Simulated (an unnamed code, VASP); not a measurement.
Two plane-wave programs on FePb2O4

```xyz
7
Lattice="-1.9426 1.9426 6.4239 1.9426 -1.9426 6.4239 1.9426 1.9426 -6.4239" Properties=species:S:1:pos:R:3 pbc="T T T"
Fe    0.0000    0.0000    0.0000
Pb    0.0000    0.0000    4.6064
Pb    0.0000    0.0000    8.2414
O     0.0000    1.9426    0.0000
O     1.9426    0.0000    0.0000
O     0.0000    0.0000   10.9643
O     0.0000    0.0000    1.8835
```

Alike in both runs: functional PBE; k mesh 4 × 4 × 4; occupations gaussian, width 0.15 eV; collinear spin.

The unnamed code relaxed the structure, and its values are those at the end. VASP's run is a single point on that final structure, the one shown.

```csv
,VASP,unnamed code
version,VASP 6.6.1,unnamed code
potentials or method,"VASP PAW PBE potentials, release 64 (Fe, Pb_d, O)","scalar-relativistic, plane waves, PAW"
plane-wave cutoff (eV),520,420
valence electrons in the cell,60,68
```

VASP gave:

- gap on the k mesh at the Fermi level (eV): none
- pressure (GPa): 0.0
- rms of the force components (eV/Å): 0.038
- net moment per atom (μB): 0.43
- size of the moment on the site where the two differ most (μB): 2.50

**Question.** What did the unnamed code give for the same quantities?

**Answer.** gap on the k mesh at the Fermi level (eV): none; pressure (GPa): -0.2; rms of the force components (eV/Å): 0.001; net moment per atom (μB): 0.43; size of the moment on the site where the two differ most (μB): 2.33.

Site moments also hang on the region over which each program counts them. A gap of «none» marks a metal or a gap that the smearing closes. VASP's potentials hold 60 valence electrons a cell and the unnamed code's 68, so a difference there can come from the potentials and not from the codes.

The k mesh is coarse, so the values compare programs but aren't converged. Neither program's run includes spin-orbit coupling.

Cost of the runs:

- unnamed code: 77 s of wall time on 1 thread of an Intel Xeon Platinum 8259CL (Skylake/Cascade Lake), started by `dft run input.yaml --threads 1 --pin off --max-ram 2560MiB --backend cpu --events-out ev --progress --plain --runs-dir out`.

Each time is that of a single run on a shared host, so it is rough. The unnamed code's time covers its whole relaxation, of 8 steps. The unnamed code was a development build. These times show the scale of the cost.
